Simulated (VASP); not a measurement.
# Mn (P6/mmm) in VASP: relaxation of cell and atoms with PBE

Aim: the relaxation of cell and atoms of Mn with PBE.

Everything below comes from runs of VASP 6.6.1. Logs are shortened: lines on timing, memory, paths and dates and some standing lists are left out, and cuts for length are marked.

## (1) The cell of the first run

The structure is hexagonal, space group P6/mmm (No. 191). Conventional cell: a = 3.337 Å, b = 3.337 Å, c = 2.064 Å, α = 90.00°, β = 90.00°, γ = 120.00°. Mn (site symmetry 6/mmm) has 14 Mn at 2.06 to 2.19 Å within 2.7 Å. Within 2.6 Å of Mn (site symmetry -6m2) lie 11 Mn at 1.93 to 2.19 Å.

This isn't the form of Mn at room conditions, which is a 58-atom cubic cell.

## (2) Relaxation of cell and atoms, PBE, collinear spin, ferromagnetic start, target pressure 370 GPa, at which the enthalpy is minimised

The input, INCAR:

```
SYSTEM = Mn
PREC = Accurate
ENCUT = 600
EDIFF = 1E-6
ISMEAR = -1
SIGMA = 0.1
LREAL = .FALSE.
LASPH = .TRUE.
NELM = 150
ALGO = Normal
ISIF = 3
LWAVE = .FALSE.
LCHARG = .FALSE.
ISPIN = 2
MAGMOM = 3 3 3
LORBIT = 11
LMAXMIX = 4
GGA = PE
IBRION = 2
NSW = 32
EDIFFG = -0.005
PSTRESS = 3700.0
```

The input, KPOINTS:

```
Automatic mesh
0
G
  11 11 15
  0 0 0
```

The input, POSCAR:

```
Mn
1.0
    3.3373961356      0.0000000000      0.0000000000
   -1.6686980678      2.8902698360      0.0000000000
    0.0000000000      0.0000000000      2.0641968865
Mn
3
Direct
    0.0000000000      0.0000000000      0.0000000000
    0.3333333333      0.6666666667      0.5000000000
    0.6666666667      0.3333333333      0.5000000000
```

Potentials or basis: VASP PAW PBE potentials, release 64 (Mn_pv).

On the command line:

```bash
$ cat potpaw_PBE.64/Mn_pv/POTCAR > POTCAR
$ mpirun -np 1 vasp_std > vasp.out
```

OUTCAR:

```text
SYSTEM = Mn
   PREC = Accurate
   ENCUT = 600
   EDIFF = 1E-6
   ISMEAR = -1
   LREAL = .FALSE.
   LASPH = .TRUE.
   NELM = 150
   ISIF = 3
   ISPIN = 2
   LORBIT = 11
   GGA = PE
   IBRION = 2
   NSW = 32
   EDIFFG = -0.005
   PSTRESS = 3700.0

 ion  position               nearest neighbor table
   1  0.000  0.000  0.000-   2 2.19   3 2.19   2 2.19   3 2.19   3 2.19   3 2.19   2 2.19   2 2.19
                             3 2.19   3 2.19   2 2.19   2 2.19
   2  0.333  0.667  0.500-   3 1.93   3 1.93   3 1.93   1 2.19   1 2.19   1 2.19   1 2.19   1 2.19
                             1 2.19   3 2.82   3 2.82   3 2.82   3 2.82   3 2.82   3 2.82
   3  0.667  0.333  0.500-   2 1.93   2 1.93   2 1.93   1 2.19   1 2.19   1 2.19   1 2.19   1 2.19
                             1 2.19   2 2.82   2 2.82   2 2.82   2 2.82   2 2.82   2 2.82

  LATTYP: Found a hexagonal cell.
 ALAT       =     3.3373961356
 C/A-ratio  =     0.6185052066

  Lattice vectors:

 A1 = (   3.3373961356,   0.0000000000,   0.0000000000)
 A2 = (  -1.6686980678,   2.8902698360,   0.0000000000)
 A3 = (   0.0000000000,   0.0000000000,   2.0641968865)

Analysis of symmetry for initial positions (statically):
=====================================================================
 Subroutine PRICEL returns:
 Original cell was already a primitive cell.

 Routine SETGRP: Setting up the symmetry group for a
 hexagonal supercell.

 Subroutine GETGRP returns: Found 24 space group operations
 (whereof 24 operations were pure point group operations)
 out of a pool of 24 trial point group operations.

The static configuration has the point symmetry D_6h.

Analysis of symmetry for dynamics (positions and initial velocities):
=====================================================================
 Subroutine PRICEL returns:
 Original cell was already a primitive cell.

 Routine SETGRP: Setting up the symmetry group for a
 hexagonal supercell.

 Subroutine GETGRP returns: Found 24 space group operations
 (whereof 24 operations were pure point group operations)
 out of a pool of 24 trial point group operations.

The dynamic configuration has the point symmetry D_6h.

Analysis of structural, dynamic, and magnetic symmetry:
=====================================================================
 Subroutine PRICEL returns:
 Original cell was already a primitive cell.

 Routine SETGRP: Setting up the symmetry group for a
 hexagonal supercell.

 Subroutine GETGRP returns: Found 24 space group operations
 (whereof 24 operations were pure point group operations)
 out of a pool of 24 trial point group operations.

The overall configuration has the point symmetry D_6h.

 Subroutine INISYM returns: Found 24 space group operations
 (whereof 24 operations are pure point group operations),
 and found     1 'primitive' translations

----------------------------------------------------------------------------------------

                                     Primitive cell

  volume of cell :      19.9112

  direct lattice vectors                    reciprocal lattice vectors
     3.337396136  0.000000000  0.000000000     0.299634793  0.172994228  0.000000000
    -1.668698068  2.890269836  0.000000000     0.000000000  0.345988457  0.000000000
     0.000000000  0.000000000  2.064196886     0.000000000  0.000000000  0.484449912

  length of vectors
     3.337396136  3.337396136  2.064196886     0.345988457  0.345988457  0.484449912

  position of ions in fractional coordinates (direct lattice)
     0.000000000  0.000000000  0.000000000
     0.333333333  0.666666667  0.500000000
     0.666666667  0.333333333  0.500000000

  ion indices of the primitive-cell ions
   primitive index   ion index
                 1           1
                 2           2
                 3           3

----------------------------------------------------------------------------------------

 KPOINTS: Automatic mesh

Automatic generation of k-mesh.
 Grid dimensions read from file:
 generate k-points for:   11   11   15

 Generating k-lattice:

  Cartesian coordinates                     Fractional coordinates (reciprocal lattice)
     0.027239527  0.015726748  0.000000000     0.090909091 -0.000000000  0.000000000
     0.000000000  0.031453496  0.000000000     0.000000000  0.090909091  0.000000000
     0.000000000  0.000000000  0.032296661     0.000000000  0.000000000  0.066666667

  Length of vectors
     0.031453496  0.031453496  0.032296661

  Shift w.r.t. Gamma in fractional coordinates (k-lattice)
     0.000000000  0.000000000  0.000000000

 Subroutine IBZKPT returns following result:
 ===========================================

 Found    128 irreducible k-points:

 Following reciprocal coordinates:
            Coordinates               Weight
  0.000000  0.000000  0.000000      1.000000
  0.090909  0.000000  0.000000      6.000000
  0.181818  0.000000  0.000000      6.000000
  0.272727  0.000000  0.000000      6.000000
  0.363636  0.000000  0.000000      6.000000
  0.454545 -0.000000  0.000000      6.000000
[... 16 lines left out ...]
  0.090909  0.090909  0.066667     12.000000
  0.181818  0.090909  0.066667     24.000000
 [... further k-points ...]
   k-points           NKPTS =    128   k-points in BZ     NKDIM =    128   number of bands    NBANDS=     28
   number of dos      NEDOS =    301   number of ions     NIONS =      3
   total plane-waves  NPLWV =  12544
   dimension x,y,z NGX =    28 NGY =   28 NGZ =   16
   dimension x,y,z NGXF=    56 NGYF=   56 NGZF=   32
   ions per type =               3
   NGX,Y,Z   is equivalent  to a cutoff of  13.95, 13.95, 12.89 a.u.
   NGXF,Y,Z  is equivalent  to a cutoff of  27.90, 27.90, 25.77 a.u.
 SYSTEM =  Mn
   PREC   = accura    normal or accurate (medium, high low for compatibility)
   ISTART =      0    job   : 0-new  1-cont  2-samecut
   ICHARG =      2    charge: 1-file 2-atom 10-const
   ISPIN  =      2    spin polarized calculation?
   LNONCOLLINEAR =      F non collinear calculations
   LSORBIT =      F    spin-orbit coupling
   LASPH  =      T    aspherical Exc in radial PAW
   ENCUT  =  600.0 eV  44.10 Ry    6.64 a.u.   6.67  6.67  4.12*2*pi/ulx,y,z
   NELM   =    150;   NELMIN=  2; NELMDL= -5     # of ELM steps
   EDIFF  = 0.1E-05   stopping-criterion for ELM
   LREAL  =      F    real-space projection
   EDIFFG = -.5E-02   stopping-criterion for IOM
   NSW    =     32    number of steps for IOM
   IBRION =      2    ionic relax: 0-MD 1-quasi-New 2-CG
   NFREE  =      1    steps in history (QN), initial steepest desc. (CG)
   ISIF   =      3    stress and relaxation
   ISYM   =      2    0-nonsym 1-usesym 2-fastsym
   POTIM  = 0.5000    time-step for ionic-motion
   TEBEG  =    0.0;   TEEND  =   0.0 temperature during run
   PSTRESS= 3700.0 pullay stress
   NELECT =      39.0000    total number of electrons
   NUPDOWN=      -1.0000    fix difference up-down
   EMIN   =  10.00;   EMAX   =-10.00  energy-range for DOS
   EFERMI =   0.00;   METHOD = LEGACY
   ISMEAR =    -1;   SIGMA  =   0.10  broadening in eV -4-tet -1-fermi 0-gaus
   EFERMI_NEDOS =   21; number of points for ismear=-14 and -15
   IALGO  =     38    algorithm
   IMIX   =      4    mixing-type and parameters
     AMIX     =   0.40;   BMIX     =  1.00
     AMIX_MAG =   1.60;   BMIX_MAG =  1.00
  volume/ion in A,a.u.               =       6.64        44.79
  Fermi-wavevector in a.u.,A,eV,Ry     =   2.048318  3.870759 57.084666  4.195605
  Thomas-Fermi vector in A             =   3.051775
   LORBIT       =     11    0 simple, 1 ext, 2 COOP (PROOUT), +10 PAW based schemes
   GGA     = PE    functional components
   LHFCALC =     F    Hartree Fock is set to
   AEXX    =    0.0000 exact exchange contribution
   IVDW    =     0    specifies the selected vdW correction
   LEPSILON=     F    determine dielectric tensor
   LRPA    =     F    only Hartree local field effects (RPA)
 conjugate gradient relaxation of ions
 spin polarized calculation
  energy-cutoff  :      600.00
  volume of cell :       19.91
 maximum number of plane-waves:       687
 NGX is ok and might be reduce to    28

--------------------------------------- Ionic step        1  -------------------------------------------

 number of electron      38.9999980 magnetization       0.0000558

 number of electron      38.9999980 magnetization      -0.0000496

 Free energy of the ion-electron system (eV)
  ---------------------------------------------------
  ext. energy  EPLUGINS =         0.00000000
  ---------------------------------------------------
  free energy    TOTEN  =       -17.04856818 eV

  energy without entropy =      -16.99318826  energy(sigma->0) =      -17.02087822

------------------------ aborting loop because EDIFF is reached ----------------------------------------

  FORCE on cell =-STRESS in cart. coord.  units (eV):
  Direction    XX          YY          ZZ          XY          YZ          ZX
  --------------------------------------------------------------------------------------
  -------------------------------------------------------------------------------------
  Total       48.3060570     48.3060570     47.2814296      0.0000000     -0.0000000      0.0000000
  in kB     3887.0032487   3887.0032489   3804.5554102      0.0000000     -0.0000000      0.0000000
  external PRESSURE =     159.5206359 kB  Pullay stress =    3700.0000000 kB
[... 192 lines left out ...]
 number of electron      38.9999980 magnetization       0.0000003

 number of electron      38.9999980 magnetization      -0.0000004

 Free energy of the ion-electron system (eV)
  ---------------------------------------------------
  ext. energy  EPLUGINS =         0.00000000
  ---------------------------------------------------
  free energy    TOTEN  =       -17.50981343 eV

  energy without entropy =      -17.45290544  energy(sigma->0) =      -17.48135943

 E-fermi :  18.9015     XC(G=0): -17.1035

 val. band max:       18.8959142314   @ k =   0.3636   0.0000   0.4000
 cond. band min:      18.9074633094   @ k =   0.1818   0.1818   0.2667
 fundamental gap:      0.0115490780
 Fermi energy:        18.9015442516

 spin component 1

 k-point     1 :       0.0000    0.0000    0.0000
  band No.  band energies     occupation
      1     -30.8337      1.00000
      2     -30.8337      1.00000
      3     -29.9296      1.00000
      4     -29.9296      1.00000
      5     -28.9315      1.00000
      6     -28.1995      1.00000
[... 733 lines left out ...]
     27      27.6560      0.00000
     28      35.9067      0.00000

 [... further k-points ...]

 spin component 2

 k-point     1 :       0.0000    0.0000    0.0000
  band No.  band energies     occupation
      1     -30.8337      1.00000
      2     -30.8337      1.00000
      3     -29.9296      1.00000
      4     -29.9296      1.00000
      5     -28.9315      1.00000
      6     -28.1995      1.00000
[... 733 lines left out ...]
     27      27.6560      0.00000
     28      35.9067      0.00000

 [... further k-points ...]

------------------------ aborting loop because EDIFF is reached ----------------------------------------

  FORCE on cell =-STRESS in cart. coord.  units (eV):
  Direction    XX          YY          ZZ          XY          YZ          ZX
  --------------------------------------------------------------------------------------
  -------------------------------------------------------------------------------------
  Total       46.4329684     46.4329684     46.4331086      0.0000000      0.0000000     -0.0000000
  in kB     3700.0759811   3700.0759815   3700.0871546      0.0000000      0.0000000     -0.0000000
  external PRESSURE =       0.0797057 kB  Pullay stress =    3700.0000000 kB
[... 22 lines left out ...]
  energy  without entropy=      -17.4529054355  energy(sigma->0) =      -17.48135943

  enthalpy is  TOTEN    =        28.9222014715 eV   P V=       46.4320149047

 reached required accuracy - stopping structural energy minimisation

 total charge

# of ion       s       p       d       tot
------------------------------------------
    1        0.641   6.791   5.950  13.382
    2        0.667   6.805   6.020  13.492
    3        0.667   6.805   6.020  13.492
--------------------------------------------------
tot          1.975  20.401  17.991  40.367

 magnetization (x)

# of ion       s       p       d       tot
------------------------------------------
    1       -0.000  -0.000   0.000   0.000
    2       -0.000  -0.000   0.000   0.000
    3       -0.000  -0.000   0.000   0.000
--------------------------------------------------
tot         -0.000  -0.000   0.000   0.000
```

Run time: 11 min. Hardware: 1 thread of Intel Xeon 8259CL, shared host; peak memory 0.21 GiB.

What came out:

* Free energy: -17.5098 eV
* Relaxed volume: 6.70 Å³/atom
* Relaxed cell: a = 3.354 Å, b = 3.354 Å, c = 2.064 Å, α = 90.00°, β = 90.00°, γ = 120.00°
* Space group after relaxing (to 0.1 Å): P6/mmm (No. 191)
* Energy change on relaxing (the run minimises the enthalpy): -153.7 meV/atom
* Ionic steps: 6
* Pressure after relaxing: 370.0 GPa
* Net moment: 0.00 μB per cell

The path:
```tsv
step	energy change (eV)	largest force (eV/Å)	pressure (GPa)	volume (Å³)
1	0.0000	0.0000	385.95	19.91
2	-3.8522	0.0000	253.30	21.87
3	-0.5039	0.0000	368.67	20.12
4	-0.4812	0.0000	369.39	20.11
5	-0.4267	0.0000	370.92	20.09
6	-0.4612	0.0000	370.01	20.11
```

Final structure:
```
Mn
1.0
     3.35376    0.00000    0.00000
    -1.67688    2.90444    0.00000
     0.00000    0.00000    2.06410
Mn
3
Cartesian
  0.0000 0.0000 0.0000
  0.0000 1.9363 1.0320
  1.6769 0.9681 1.0320
```

Caveat: the cell is relaxed towards a set pressure, so the run minimises the enthalpy, not the energy; atoms lie so close that the PAW spheres overlap strongly, which falsifies energies and pressures; the moments typed at the start vanished in this run.
